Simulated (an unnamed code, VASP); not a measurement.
One calculation of Te, two programs

File INCAR:

```
PREC = Accurate
ENCUT = 520
EDIFF = 1E-6
ISMEAR = -1
SIGMA = 0.05
LREAL = False
LASPH = True
NELM = 80
ALGO = Normal
ISIF = 2
LWAVE = False
LCHARG = False
GGA = PE
NBANDS = 16
```

The input KPOINTS:

```
regular mesh
0
Gamma
  8 8 8
```

Contents of POSCAR:

```
Te
1.0
    4.2696680000     -2.4347115000     -0.0279435000
    4.1985320000      2.3076885000     -0.0990795000
   -0.1898102500     -0.0574035000      3.9593067500
Te
3
Direct
    0.6760000000      0.6760000000      0.6750000000
    0.3240000000      0.3240000000      0.3250000000
    0.0000000000      0.0000000000      0.0000000000
```

Input for the unnamed code:

```yaml
crystal:
  lattice:
    - [4.269668, -2.4347115, -0.0279435]
    - [4.198532, 2.3076885, -0.0990795]
    - [-0.18981025, -0.0574035, 3.95930675]
  atoms:
    - { symbol: Te, position: [0.676, 0.676, 0.675] }
    - { symbol: Te, position: [0.324, 0.324, 0.325] }
    - { symbol: Te, position: [0.0, 0.0, 0.0] }
kpoints:
  mp_grid: { grid: [8, 8, 8] }
  band_path:
    path:
      - [0.0, 0.0, 0.0]
      - [-0.5, 0.0, 0.0]
      - [0.0, 0.0, -0.5]
      - [0.0, 0.0, 0.0]
      - [-0.5, -0.5, 0.0]
      - [0.0, -0.5, 0.5]
      - [0.0, 0.0, 0.0]
      - [-0.5, -0.5, 0.5]
      - [0.0, -0.5, 0.0]
    npoints: 5
scf:
  occupations: { method: fermi_dirac, width: 0.05 }
hamiltonian:
  xc: pbe
  pseudopotentials: { kind: all_electron, lapw: { basis_error: 0.001 } }
output:
  forces: true
  stress: true
  eigenvalues: true
```

Change from the starting cell: equal xy, yz and zx shear strains of -3 %.

Alike in both runs: task single point; functional PBE; k mesh 8 × 8 × 8; occupations fermi-dirac, width 0.05 eV; no spin polarisation.

|  | VASP | unnamed code |
| --- | --- | --- |
| version | VASP 6.6.1 | unnamed code |
| potentials or method | VASP PAW PBE potentials, release 64 (Te), cutoff 520 eV | all-electron LAPW, scalar-relativistic |

```csv
,VASP,unnamed code,unnamed code less VASP
pressure (GPa),9.5,9.6,+0.07
"traceless stress, the component that is largest in VASP (GPa)",2.33,2.33,+0.002
rms of the force components (eV/Å),0.261,0.259,-0.0020
```

Atom by atom the forces differ by 0.002 eV/Å (rms over components). The unnamed code ran all-electron here, and VASP with PAW potentials.

Spin-orbit coupling is off throughout.

Time and hardware:

|  | unnamed code | VASP |
| --- | --- | --- |
| wall time | 169 s | not given |
| run on | 1 thread | 1 core |
| processor | Arm Neoverse V1 | Intel Xeon 6975P-C (Granite Rapids) |
| launch command | `dft run input.yaml --threads 1 --pin off --max-ram 4096MiB --backend cpu --events-out ev --progress --plain --runs-dir out` | `mpirun -np 1 vasp_std > vasp.out` |

Each time is that of a single run on a host shared with other jobs, which can slow it. A run may also have computed things that aren't shown. The unnamed code was a development build.
